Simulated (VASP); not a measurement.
A run of VASP 6.6.1:

File INCAR:

```
SYSTEM = AlN
PREC = Accurate
ENCUT = 600
EDIFF = 1E-8
ISMEAR = 0
SIGMA = 0.01
LREAL = .False.
LASPH = .True.
NELM = 120
ALGO = Normal
ISIF = 2
LWAVE = .False.
LCHARG = .False.
GGA = RP
IBRION = 8
NSW = 1
LEPSILON = .True.
GGA_COMPAT = .False.
```

KPOINTS

```
Automatic mesh
0
Gamma
  10 10 10
  0 0 0
```

POSCAR

```
AlN
1.0
    0.0000000000      2.2147374396      2.2147374396
    2.2147374396      0.0000000000      2.2147374396
    2.2147374396      2.2147374396      0.0000000000
Al N
1 1
Direct
    0.0000000000      0.0000000000      0.0000000000
    0.2500000000      0.2500000000      0.2500000000
```

Potentials or basis: VASP PAW PBE potentials, release 64 (Al, N).

Launch:

```console
$ cat potpaw_PBE.64/Al/POTCAR potpaw_PBE.64/N/POTCAR > POTCAR
$ mpirun -np 1 vasp_std > vasp.out
```

Hardware: 1 thread of Intel Xeon 8481C, on a shared host.

How long does it take, and how much memory?

It took 4.6 min on 1 thread of Intel Xeon 8481C (shared host), peak memory 0.24 GiB. Counts: scf iterations 113, k points 47.
